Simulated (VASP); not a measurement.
Set up this calculation in VASP 6.6.1, as the native input.

| Item | Value |
| --- | --- |
| Task | single point |
| Functional | PBE |
| Potentials or basis | VASP PAW PBE potentials, release 64 (Mg, Si, N) |
| Cutoff | 600 eV |
| k mesh | 4 × 4 × 4 |
| Occupations | gaussian, width 0.2 eV |
| Spin | no spin polarisation |
| Dipole correction | no |
| Further INCAR settings | ALGO = Normal; EDIFF = 1e-06; NBANDS = 23 |

The structure of MgSi4N2 lies in POSCAR:

```
MgSi4N2
1.0
   -2.8074040222      2.8074040222      3.5307111218
    2.8074040222     -2.8074040222      3.5307111218
    2.8074040222      2.8074040222     -3.5307111218
Mg Si N
1 4 2
Direct
    0.0000000000      0.0000000000      0.0000000000
    0.5000000000      0.5000000000      0.5000000000
    0.0000000000      0.0000000000      0.5000000000
    0.5000000000      0.0000000000      0.0000000000
    0.0000000000      0.5000000000      0.0000000000
    0.2895479205      0.2895479205      0.0000000000
    0.7104520795      0.7104520795      0.0000000000
```

The cell was generated, and may not be a known phase.

One way to write it, as run:

INCAR

```
PREC = Accurate
ENCUT = 600
EDIFF = 1E-6
ISMEAR = 0
SIGMA = 0.2
LREAL = F
LASPH = T
NELM = 120
ALGO = Normal
ISIF = 2
LWAVE = F
LCHARG = T
GGA = PE
LELF = T
LVHAR = T
NBANDS = 23
GGA_COMPAT = F
```

KPOINTS

```
regular mesh
0
Gamma
  4 4 4
```

Potentials or basis: VASP PAW PBE potentials, release 64 (Mg, Si, N).

The run is started by

```console
$ cat potpaw_PBE.64/Mg/POTCAR potpaw_PBE.64/Si/POTCAR potpaw_PBE.64/N/POTCAR > POTCAR
$ mpirun -np 1 vasp_std > vasp.out
```

Results of the run:

* Pressure: 0.3 GPa
* Largest force: 0.064 eV/Å
* Band gap on the k mesh: zero (bands 14 and 15 overlap by 2.12 eV)

Wall time 45 s on 1 thread of Intel Xeon 8481C, on a shared host, peak memory 0.27 GiB.
